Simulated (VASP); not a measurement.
# As (Pm-3m) in VASP: notebook

The runs below take As through single point, relaxation of cell and atoms, with r2SCAN.

All numbers are computed with VASP 6.6.1; they aren't measurements. Logs are shortened: lines on timing, memory, paths and dates and some standing lists are left out, and cuts for length are marked.

## Step 1: The cell of the first run

The structure is cubic, space group Pm-3m (No. 221). The conventional cell has a = 2.699 Å, b = 2.699 Å, c = 2.699 Å, α = 90.00°, β = 90.00°, γ = 90.00°. As (site symmetry m-3m) has 6 As at 2.70 Å within 3.6 Å.

This isn't the form of As at room conditions, which is rhombohedral.

## Step 2: Single point, r2SCAN

Contents of POSCAR:

```
As
1.0
    2.6989543068      0.0000000000      0.0000000000
    0.0000000000      2.6989543068      0.0000000000
    0.0000000000      0.0000000000      2.6989543068
As
1
Direct
    0.5000000000      0.5000000000      0.5000000000
```

Contents of INCAR.step1:

```
SYSTEM = As
  PREC = Accurate
  ENCUT = 550
  ISMEAR = 1
  SIGMA = 0.05
  LREAL = .FALSE.
  LASPH = .TRUE.
  NELM = 120
  NBANDS = 8
  GGA = PE
  ALGO = Normal
  EDIFF = 1E-5
  LWAVE = .TRUE.
  LCHARG = .FALSE.
  GGA_COMPAT = .FALSE.
```

Contents of INCAR.step2:

```
SYSTEM = As
  PREC = Accurate
  ENCUT = 550
  EDIFF = 1E-6
  ISMEAR = 1
  SIGMA = 0.05
  LREAL = .FALSE.
  LASPH = .TRUE.
  NELM = 120
  ALGO = Normal
  ISIF = 2
  LWAVE = .FALSE.
  LCHARG = .FALSE.
  METAGGA = R2SCAN
  LMIXTAU = .TRUE.
  NBANDS = 8
  ISTART = 1
  GGA_COMPAT = .FALSE.
```

Contents of KPOINTS:

```
Automatic mesh
0
G
  9 9 9
  0 0 0
```

Potentials or basis: VASP PAW PBE potentials, release 64 (As).

Command:

```console
cat potpaw_PBE.64/As/POTCAR > POTCAR
cp INCAR.step1 INCAR
mpirun -np 1 vasp_std > vasp.out
cp INCAR.step2 INCAR
mpirun -np 1 vasp_std > vasp.out
```

OUTCAR:

```text
SYSTEM = As
   PREC = Accurate
   ENCUT = 550
   EDIFF = 1E-6
   ISMEAR = 1
   LREAL = .FALSE.
   LASPH = .TRUE.
   NELM = 120
   ISIF = 2
   METAGGA = R2SCAN
   ISTART = 1

 ion  position               nearest neighbor table
   1  0.500  0.500  0.500-

  LATTYP: Found a simple cubic cell.
 ALAT       =     2.6989543068

  Lattice vectors:

 A1 = (   2.6989543068,   0.0000000000,   0.0000000000)
 A2 = (   0.0000000000,   2.6989543068,   0.0000000000)
 A3 = (   0.0000000000,   0.0000000000,   2.6989543068)

Analysis of symmetry for initial positions (statically):
=====================================================================
 Subroutine PRICEL returns:
 Original cell was already a primitive cell.

 Routine SETGRP: Setting up the symmetry group for a
 simple cubic supercell.

 Subroutine GETGRP returns: Found 48 space group operations
 (whereof 48 operations were pure point group operations)
 out of a pool of 48 trial point group operations.

The static configuration has the point symmetry O_h .

Analysis of symmetry for dynamics (positions and initial velocities):
=====================================================================
 Subroutine PRICEL returns:
 Original cell was already a primitive cell.

 Routine SETGRP: Setting up the symmetry group for a
 simple cubic supercell.

 Subroutine GETGRP returns: Found 48 space group operations
 (whereof 48 operations were pure point group operations)
 out of a pool of 48 trial point group operations.

The dynamic configuration has the point symmetry O_h .

 Subroutine INISYM returns: Found 48 space group operations
 (whereof 48 operations are pure point group operations),
 and found     1 'primitive' translations

----------------------------------------------------------------------------------------

                                     Primitive cell

  volume of cell :      19.6601

  direct lattice vectors                    reciprocal lattice vectors
     2.698954307  0.000000000  0.000000000     0.370513868  0.000000000  0.000000000
     0.000000000  2.698954307  0.000000000     0.000000000  0.370513868  0.000000000
     0.000000000  0.000000000  2.698954307     0.000000000  0.000000000  0.370513868

  length of vectors
     2.698954307  2.698954307  2.698954307     0.370513868  0.370513868  0.370513868

  position of ions in fractional coordinates (direct lattice)
     0.500000000  0.500000000  0.500000000

  ion indices of the primitive-cell ions
   primitive index   ion index
                 1           1

----------------------------------------------------------------------------------------

 KPOINTS: Automatic mesh

Automatic generation of k-mesh.
 Grid dimensions read from file:
 generate k-points for:    9    9    9

 Generating k-lattice:

  Cartesian coordinates                     Fractional coordinates (reciprocal lattice)
     0.041168208  0.000000000  0.000000000     0.111111111  0.000000000  0.000000000
     0.000000000  0.041168208  0.000000000     0.000000000  0.111111111  0.000000000
     0.000000000  0.000000000  0.041168208     0.000000000  0.000000000  0.111111111

  Length of vectors
     0.041168208  0.041168208  0.041168208

  Shift w.r.t. Gamma in fractional coordinates (k-lattice)
     0.000000000  0.000000000  0.000000000

 Subroutine IBZKPT returns following result:
 ===========================================

 Found     35 irreducible k-points:

 Following reciprocal coordinates:
            Coordinates               Weight
  0.000000  0.000000  0.000000      1.000000
  0.111111  0.000000  0.000000      6.000000
  0.222222  0.000000  0.000000      6.000000
  0.333333  0.000000  0.000000      6.000000
  0.444444  0.000000  0.000000      6.000000
  0.111111  0.111111  0.000000     12.000000
[... 16 lines left out ...]
  0.333333  0.333333  0.111111     24.000000
  0.444444  0.333333  0.111111     48.000000
 [... further k-points ...]
   k-points           NKPTS =     35   k-points in BZ     NKDIM =     35   number of bands    NBANDS=      8
   number of dos      NEDOS =    301   number of ions     NIONS =      1
   total plane-waves  NPLWV =  13824
   dimension x,y,z NGX =    24 NGY =   24 NGZ =   24
   dimension x,y,z NGXF=    48 NGYF=   48 NGZF=   48
   ions per type =               1
   NGX,Y,Z   is equivalent  to a cutoff of  14.78, 14.78, 14.78 a.u.
   NGXF,Y,Z  is equivalent  to a cutoff of  29.57, 29.57, 29.57 a.u.
 SYSTEM =  As
   PREC   = accura    normal or accurate (medium, high low for compatibility)
   ISTART =      1    job   : 0-new  1-cont  2-samecut
   ICHARG =      0    charge: 1-file 2-atom 10-const
   ISPIN  =      1    spin polarized calculation?
   LNONCOLLINEAR =      F non collinear calculations
   LSORBIT =      F    spin-orbit coupling
   LASPH  =      T    aspherical Exc in radial PAW
   ENCUT  =  550.0 eV  40.42 Ry    6.36 a.u.   5.16  5.16  5.16*2*pi/ulx,y,z
   NELM   =    120;   NELMIN=  2; NELMDL=  0     # of ELM steps
   EDIFF  = 0.1E-05   stopping-criterion for ELM
   LREAL  =      F    real-space projection
[... 7 lines left out ...]
   TEBEG  =    0.0;   TEEND  =   0.0 temperature during run
   PSTRESS=    0.0 pullay stress
   NELECT =       5.0000    total number of electrons
   NUPDOWN=      -1.0000    fix difference up-down
   EMIN   =  10.00;   EMAX   =-10.00  energy-range for DOS
   EFERMI =   0.00;   METHOD = LEGACY
   ISMEAR =     1;   SIGMA  =   0.05  broadening in eV -4-tet -1-fermi 0-gaus
   EFERMI_NEDOS =   21; number of points for ismear=-14 and -15
   IALGO  =     38    algorithm
   IMIX   =      4    mixing-type and parameters
     AMIX     =   0.40;   BMIX     =  1.00
     AMIX_MAG =   1.60;   BMIX_MAG =  1.00
  volume/ion in A,a.u.               =      19.66       132.67
  Fermi-wavevector in a.u.,A,eV,Ry     =   1.037216  1.960054 14.637386  1.075817
  Thomas-Fermi vector in A             =   2.171644
   LORBIT       =      0    0 simple, 1 ext, 2 COOP (PROOUT), +10 PAW based schemes
   METAGGA = R2SCAN    functional components
   LHFCALC =     F    Hartree Fock is set to
   AEXX    =    0.0000 exact exchange contribution
   IVDW    =     0    specifies the selected vdW correction
   LEPSILON=     F    determine dielectric tensor
   LRPA    =     F    only Hartree local field effects (RPA)
 non-spin polarized calculation
 Methfessel and Paxton  Order N= 1 SIGMA  =   0.05
  energy-cutoff  :      550.00
  volume of cell :       19.66
 maximum number of plane-waves:       588
 NGX is ok and might be reduce to    24

 number of electron       5.0000001 magnetization

 Free energy of the ion-electron system (eV)
  ---------------------------------------------------
  ext. energy  EPLUGINS =         0.00000000
  ---------------------------------------------------
  free energy    TOTEN  =       -14.54815115 eV

  energy without entropy =      -14.54813583  energy(sigma->0) =      -14.54814605

 E-fermi :   6.1864     XC(G=0): -10.9537

 val. band max:        6.0171226545   @ k =   0.3333   0.2222   0.0000
 cond. band min:       6.2152544456   @ k =   0.3333   0.2222   0.1111
 fundamental gap:      0.1981317911
 Fermi energy:         6.1864092696

 k-point     1 :       0.0000    0.0000    0.0000
  band No.  band energies     occupation
      1      -9.8961      2.00000
      2      10.2120      0.00000
      3      10.2120      0.00000
      4      10.2120      0.00000
      5      14.7526      0.00000
      6      14.7526      0.00000
      7      17.5157      0.00000
      8      31.9065      0.00000

 k-point     2 :       0.1111    0.0000    0.0000
  band No.  band energies     occupation
      1      -9.6567      2.00000
      2       7.7165      0.00000
      3      10.4233      0.00000
      4      10.4233      0.00000
      5      14.9622      0.00000
      6      16.3677      0.00000
      7      19.0203      0.00000
      8      29.1946      0.00000

 k-point     3 :       0.2222    0.0000    0.0000
  band No.  band energies     occupation
      1      -8.9553      2.00000
      2       4.1536      2.00000
      3      11.0186      0.00000
      4      11.0186      0.00000
      5      15.5682      0.00000
      6      17.4714      0.00000
      7      23.0974      0.00000
      8      25.8782      0.00000

 k-point     4 :       0.3333    0.0000    0.0000
  band No.  band energies     occupation
      1      -7.8759      2.00000
      2       1.0308      2.00000
      3      11.8490      0.00000
      4      11.8490      0.00000
      5      16.4675      0.00000
      6      18.7144      0.00000
      7      23.1782      0.00000
      8      23.1782      0.00000

 k-point     5 :       0.4444    0.0000    0.0000
  band No.  band energies     occupation
      1      -6.7814      2.00000
      2      -1.1087      2.00000
      3      12.5420      0.00000
      4      12.5420      0.00000
      5      17.3049      0.00000
      6      20.3339      0.00000
      7      21.5424      0.00000
      8      21.5424      0.00000

 k-point     6 :       0.1111    0.1111    0.0000
  band No.  band energies     occupation
      1      -9.4172      2.00000
      2       7.7033      0.00000
      3       8.1908      0.00000
      4      10.6343      0.00000
      5      15.8362      0.00000
      6      18.1532      0.00000
      7      19.5798      0.00000
      8      26.5225      0.00000

 k-point     7 :       0.2222    0.1111    0.0000
  band No.  band energies     occupation
      1      -8.7157      2.00000
      2       4.3667      2.00000
      3       8.6014      0.00000
      4      11.2288      0.00000
      5      16.5674      0.00000
      6      19.3230      0.00000
      7      22.2459      0.00000
      8      24.4091      0.00000

 k-point     8 :       0.3333    0.1111    0.0000
  band No.  band energies     occupation
      1      -7.6356      2.00000
      2       1.2529      2.00000
      3       9.4977      0.00000
      4      12.0575      0.00000
      5      17.5347      0.00000
      6      19.0290      0.00000
      7      21.5431      0.00000
      8      23.3841      0.00000

 k-point     9 :       0.4444    0.1111    0.0000
  band No.  band energies     occupation
      1      -6.5393      2.00000
      2      -0.8857      2.00000
      3      10.2943      0.00000
      4      12.7488      0.00000
      5      17.5565      0.00000
      6      18.6760      0.00000
      7      21.7536      0.00000
      8      22.2435      0.00000

 k-point    10 :       0.2222    0.2222    0.0000
  band No.  band energies     occupation
      1      -8.0132      2.00000
      2       4.6667      2.00000
      3       5.4111      2.00000
      4      11.8203      0.00000
      5      17.1765      0.00000
      6      18.9894      0.00000
      7      23.8284      0.00000
      8      24.8806      0.00000
[... 78 lines left out ...]
 k-point    18 :       0.3333    0.1111    0.1111
  band No.  band energies     occupation
      1      -7.3952      2.00000
      2       1.4745      2.00000
      3       9.3763      0.00000
      4      10.1049      0.00000
      5      18.7616      0.00000
      6      19.6990      0.00000
      7      20.3720      0.00000
      8      22.5970      0.00000

 k-point    19 :       0.4444    0.1111    0.1111
  band No.  band energies     occupation
      1      -6.2971      2.00000
      2      -0.6631      2.00000
      3      10.1074      0.00000
      4      10.9883      0.00000
      5      17.3328      0.00000
      6      18.5213      0.00000
      7      20.6034      0.00000
      8      23.6705      0.00000

 k-point    20 :       0.2222    0.2222    0.1111
  band No.  band energies     occupation
      1      -7.7734      2.00000
      2       4.8810      2.00000
      3       5.6088      2.00000
      4       9.5191      0.00000
      5      18.6289      0.00000
      6      20.2845      0.00000
      7      22.8796      0.00000
      8      23.5937      0.00000

 k-point    21 :       0.3333    0.2222    0.1111
  band No.  band energies     occupation
      1      -6.6895      2.00000
      2       2.1033      2.00000
      3       6.2153      0.18124
      4      10.4227      0.00000
      5      16.0360      0.00000
      6      20.1122      0.00000
      7      21.7043      0.00000
      8      24.1595      0.00000

 k-point    22 :       0.4444    0.2222    0.1111
  band No.  band energies     occupation
      1      -5.5836      2.00000
      2      -0.0267      2.00000
      3       7.0376     -0.00000
      4      11.2556      0.00000
      5      14.2204      0.00000
      6      18.6895      0.00000
      7      22.3140      0.00000
      8      25.0198      0.00000

 k-point    23 :       0.3333    0.3333    0.1111
  band No.  band energies     occupation
      1      -5.5961      2.00000
      2       2.7296      2.00000
      3       3.4346      2.00000
      4      11.2823      0.00000
      5      13.1977      0.00000
      6      20.7252      0.00000
      7      21.7244      0.00000
      8      23.1938      0.00000

 k-point    24 :       0.4444    0.3333    0.1111
  band No.  band energies     occupation
      1      -4.4669      2.00000
      2       0.8918      2.00000
      3       3.9549      2.00000
      4      11.2849      0.00000
      5      12.1433      0.00000
      6      19.6609      0.00000
      7      22.1221      0.00000
      8      24.1215      0.00000

 [... further k-points ...]

------------------------ aborting loop because EDIFF is reached ----------------------------------------

  FORCE on cell =-STRESS in cart. coord.  units (eV):
  Direction    XX          YY          ZZ          XY          YZ          ZX
  --------------------------------------------------------------------------------------
  -------------------------------------------------------------------------------------
  Total       -0.0097527     -0.0097527     -0.0097527      0.0000000      0.0000000     -0.0000000
  in kB       -0.7947795     -0.7947795     -0.7947795      0.0000000      0.0000000     -0.0000000
  external PRESSURE =      -0.7947795 kB  Pullay stress =       0.0000000 kB

 VOLUME and BASIS-vectors are now :
 -----------------------------------------------------------------------------
  energy-cutoff  :      550.00
  volume of cell :       19.66
      direct lattice vectors                 reciprocal lattice vectors
     2.698954307  0.000000000  0.000000000     0.370513868  0.000000000  0.000000000
     0.000000000  2.698954307  0.000000000     0.000000000  0.370513868  0.000000000
     0.000000000  0.000000000  2.698954307     0.000000000  0.000000000  0.370513868

 POSITION                                       TOTAL-FORCE (eV/Angst)
 -----------------------------------------------------------------------------------
      1.34948      1.34948      1.34948         0.000000      0.000000      0.000000
 -----------------------------------------------------------------------------------
    total drift:                                0.000000     -0.000000     -0.000000

  FREE ENERGIE OF THE ION-ELECTRON SYSTEM (eV)
  ---------------------------------------------------
  free  energy   TOTEN  =       -14.5481511539 eV

  energy  without entropy=      -14.5481358317  energy(sigma->0) =      -14.54814605
```

It took 17 s on 1 thread of Intel Xeon (Emerald Rapids), shared host; peak memory 0.14 GiB.

Results:

```
Free energy            : -14.5482 eV
Pressure               : -0.1 GPa
Band gap on the k mesh : zero (an odd number of electrons rules out a gap without spin polarisation)
```

Levels at points of the mesh, in eV from the Fermi level:
| k point | band 1 | band 2 | band 3 | band 4 | band 5 | band 6 |
| --- | --- | --- | --- | --- | --- | --- |
| (0.00, 0.00, 0.00) | -16.08 | 4.03 | 4.03 | 4.03 | 8.57 | 8.57 |

Caveat: the PAW data sets were made with another functional, which shifts forces and pressure a little; an odd number of electrons without spin polarisation forces a metal; a magnetic or distorted state may lie lower.

## Step 3: Relaxation of cell and atoms, r2SCAN, target pressure 30 GPa, at which the enthalpy is minimised

This run uses another cell than the first one, of 19.76 Å³/atom.

Contents of POSCAR:

```
As
1.0
    2.7036820000      0.0000000000      0.0000000000
    0.0000000000      2.7036820000      0.0000000000
    0.0000000000      0.0000000000      2.7036820000
As
1
Direct
    0.5000000000      0.5000000000      0.5000000000
```

Contents of INCAR.step1:

```
SYSTEM = As
PREC     = Accurate       ! precision mode
ENCUT    = 550            ! plane-wave cutoff, eV
ISMEAR   = 1              ! smearing method
SIGMA    = 0.05           ! smearing width, eV
LREAL    = .False.        ! projectors in reciprocal space
LASPH    = .True.         ! aspherical terms in the spheres
NELM     = 120            ! most SCF steps
GGA      = PE             ! functional
ALGO     = Normal         ! electronic algorithm
EDIFF    = 1E-5           ! SCF threshold, eV
LWAVE    = .True.         ! write WAVECAR
LCHARG   = .False.        ! write CHGCAR
GGA_COMPAT= .False.      
IBRION   = 2              ! ionic algorithm
ISIF     = 3              ! what is computed and relaxed
EDIFFG   = -0.005         ! ionic threshold
NELMIN   = 4            
NSW      = 100            ! ionic steps
```

Contents of INCAR.step2:

```
SYSTEM = As
PREC     = Accurate       ! precision mode
ENCUT    = 550            ! plane-wave cutoff, eV
EDIFF    = 1E-7           ! SCF threshold, eV
ISMEAR   = 1              ! smearing method
SIGMA    = 0.05           ! smearing width, eV
LREAL    = .False.        ! projectors in reciprocal space
LASPH    = .True.         ! aspherical terms in the spheres
NELM     = 120            ! most SCF steps
ALGO     = Normal         ! electronic algorithm
ISIF     = 3              ! what is computed and relaxed
LWAVE    = .False.        ! write WAVECAR
LCHARG   = .False.        ! write CHGCAR
METAGGA  = R2SCAN         ! meta-GGA
LMIXTAU  = .True.       
IBRION   = 2              ! ionic algorithm
NSW      = 50             ! ionic steps
EDIFFG   = -0.02          ! ionic threshold
PSTRESS  = 300.0        
ISTART   = 1            
GGA_COMPAT= .False.      
NELMIN   = 4
```

Contents of KPOINTS:

```
Automatic mesh
0
Gamma
  9 9 9
  0 0 0
```

Potentials or basis: VASP PAW PBE potentials, release 64 (As).

Command:

```console
cat potpaw_PBE.64/As/POTCAR > POTCAR
cp INCAR.step1 INCAR
mpirun -np 1 vasp_std > vasp.out
cp INCAR.step2 INCAR
mpirun -np 1 vasp_std > vasp.out
```

Run time: 2.1 min. Hardware: 1 thread of Intel Xeon 8481C, shared host; peak memory 0.15 GiB.

Results (log left out):

| Property | Result |
| --- | --- |
| Free energy | -14.2556 eV |
| Relaxed volume | 15.92 Å³/atom |
| Relaxed cell | a = 2.516 Å, b = 2.516 Å, c = 2.516 Å, α = 90.00°, β = 90.00°, γ = 90.00° |
| Space group after relaxing (to 0.1 Å) | Pm-3m (No. 221) |
| Energy change on relaxing (the run minimises the enthalpy) | +292.3 meV/atom |
| Ionic steps | 5 |
| Pressure after relaxing | 30.0 GPa |
| Band gap on the k mesh | zero (an odd number of electrons rules out a gap without spin polarisation) |

Step by step:
```csv
step,energy change (eV),largest force (eV/Å),pressure (GPa),volume (Å³)
1,0.0000,0.0000,-0.53,19.76
2,3.2380,0.0000,201.32,10.83
3,0.2177,0.0000,24.51,16.36
4,0.2651,0.0000,28.06,16.07
5,0.2923,0.0000,30.02,15.92
```

Final structure:
```yaml
crystal:
  lattice:
    - [2.51587, 0.00000, 0.00000]
    - [0.00000, 2.51587, 0.00000]
    - [0.00000, 0.00000, 2.51587]
  atoms:
    - { symbol: As, position: [0.50000, 0.50000, 0.50000] }
```

Levels at points of the mesh, in eV from the Fermi level:
```tsv
k point	band 1	band 2	band 3	band 4	band 5	band 6
(0.00, 0.00, 0.00)	-18.38	4.87	4.87	4.87	8.66	8.66
```

Caveat: the cell is relaxed towards a set pressure, so the run minimises the enthalpy, not the energy; the volume moved by over 15 % at a fixed basis, so the end points are rough; the PAW data sets were made with another functional, which shifts forces and pressure a little; an odd number of electrons without spin polarisation forces a metal; a magnetic or distorted state may lie lower.

The gap in the log of VASP goes by the Fermi energy; the results here count the filled bands.